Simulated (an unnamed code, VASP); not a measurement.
# InGa2N3 in VASP and in the unnamed code

```xyz
12
Lattice="4.9626 -2.8626 0.0000 4.9626 2.8626 0.0000 0.0000 0.0000 5.3470" Properties=species:S:1:pos:R:3 pbc="T T T"
In    4.9626    1.0003    5.2926
In    4.9626   -1.0003    2.6191
Ga    1.6915    0.9357    5.3076
Ga    8.2337    0.9357    5.3076
Ga    8.2337   -0.9357    2.6341
Ga    1.6915   -0.9357    2.6341
N     1.7867    0.8797    1.9195
N     8.1385    0.8797    1.9195
N     8.1385   -0.8797    4.5930
N     1.7867   -0.8797    4.5930
N     4.9626    1.0997    2.1119
N     4.9626   -1.0997    4.7854
```

Alike in both runs: task single point; functional PBEsol; k mesh 6 × 6 × 6; occupations gaussian, width 0.02 eV; no spin polarisation.

|  | VASP | unnamed code |
| --- | --- | --- |
| version | VASP 6.6.1 | unnamed code |
| potentials or method | VASP PAW PBE potentials, release 64 (In_d, Ga_d, N) | scalar-relativistic, plane waves, PAW |
| plane-wave cutoff (eV) | 600 | 420 |
| valence electrons in the cell | 108 | 108 |

The unnamed code gave:

- gap on the k mesh at the Fermi level (eV): 0.97
- least direct gap on the mesh (eV): 0.97
- pressure (GPa): -1.0
- rms of the force components (eV/Å): 0.002

**Question.** Which values does VASP return?

**Answer.** gap on the k mesh at the Fermi level (eV): 0.97; least direct gap on the mesh (eV): 0.97; pressure (GPa): -1.2; rms of the force components (eV/Å): 0.013.

VASP's potentials were made for PBE, not for PBEsol. Atom by atom the forces differ by 0.012 eV/Å (rms over components). The functional is the same, so the differences come from potentials, cutoffs and numerics.

Run times:

- unnamed code: 63 s of wall time on 2 threads of an Arm Neoverse V2, started by `dft run input.yaml --threads 2 --pin off --max-ram 5120MiB --backend cpu --events-out ev --progress --plain --runs-dir out`.

Each time is that of a single run on a host shared with other jobs, which can slow it. A time includes anything else that the run computed. The unnamed code was a development build. These times show the scale of the cost.
